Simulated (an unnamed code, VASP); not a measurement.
# ScNb2O3 in VASP and in the unnamed code

```xyz
6
Lattice="3.2961 0.0000 0.0000 0.0000 3.2961 0.0000 0.0000 0.0000 7.2616" Properties=species:S:1:pos:R:3 pbc="T T T"
Sc    0.0000    0.0000    0.0000
Nb    0.0000    1.6480    5.3119
Nb    1.6480    0.0000    1.9497
O     0.0000    1.6480    2.7848
O     1.6480    0.0000    4.4768
O     1.6480    1.6480    0.0000
```

Change from the starting cell: species swapped into the Ti2CuSb3 type (P-4m2, No. 115).

Alike in both runs: task relaxation of cell and atoms; functional PBE; k mesh 6 × 6 × 4; occupations gaussian, width 0.1 eV; no spin polarisation.

|  | VASP | unnamed code |
| --- | --- | --- |
| version | VASP 6.6.1 | unnamed code |
| potentials or method | VASP PAW PBE potentials, release 64 (Sc_sv, Nb_sv, O_h) | scalar-relativistic, plane waves, PAW |
| plane-wave cutoff (eV) | 1340 | 420 |
| valence electrons in the cell | 55 | 55 |

|  | VASP | unnamed code | unnamed code less VASP |
| --- | --- | --- | --- |
| gap on the k mesh at the Fermi level, each at its own relaxed structure (eV) | none | none | - |
| relaxed volume (Å³/atom) | 13.39 | 13.39 | +0.006 |
| relaxed length of the cell vector where the two differ most in proportion (Å) | 9.020 | 9.041 | +0.0201 |

A gap of «none» marks a metal or a gap that the smearing closes.

Time and hardware:

|  | VASP | unnamed code |
| --- | --- | --- |
| wall time | not given | 52 s |
| run on | 1 core | 1 thread |
| processor | Intel Xeon 6975P-C (Granite Rapids) | AMD EPYC 9R45 (Zen 5) |
| launch command | `mpirun -np 1 vasp_std > vasp.out` | `dft run input.yaml --threads 1 --pin off --max-ram 2560MiB --backend cpu --events-out ev --progress --plain --runs-dir out` |

Each time is that of a single run on a shared host, so it is rough. The unnamed code's time covers its whole relaxation, of 15 steps. The unnamed code was a development build. These times show the scale of the cost.
